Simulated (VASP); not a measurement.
Be:

```
Be
1.0
     2.17295    0.00000    0.00000
     0.00000    2.17295    0.00000
     0.00000    0.00000    2.17295
Be
1
Direct
  0.00000 0.00000 0.00000
```

Base run:

| Item | Value |
| --- | --- |
| Program | VASP 6.6.1 |
| Functional | PBEsol |
| Potentials or basis | VASP PAW PBE potentials, release 64 (Be) |
| Cutoff | 520 eV |
| k mesh | 15 × 15 × 15 |
| Occupations | fermi-dirac, width 0.05 eV |
| Spin | no spin polarisation |

Its results: band gap on the k mesh zero (band 1 reaches 9.66 eV, above the bottom of band 2 at 3.28 eV); pressure -0.6 GPa.

Problem. The run is repeated on the same cell with these changes: functional from PBEsol to r2SCAN; cutoff from 520 eV to 660 eV; further incar settings from ALGO = Normal; EDIFF = 1e-08; NBANDS = 7 to ALGO = Normal; EDIFF = 1e-06; NBANDS = 7. What comes out?

Solution. Band gap on the k mesh zero (band 1 reaches 10.31 eV, above the bottom of band 2 at 3.20 eV); pressure -0.2 GPa.

Caveats: the PAW data sets were made with another functional, which shifts forces and pressure a little.

Of two timed runs behind this, the shorter took 4.5 s of wall time and the longer 31 s, on one MPI rank of Intel Xeon Platinum 8259CL (Skylake/Cascade Lake). Among them: r2SCAN single point, 31 s. Launch command: `mpirun -np 1 vasp_std > vasp.out`. The hosts were shared with other jobs.
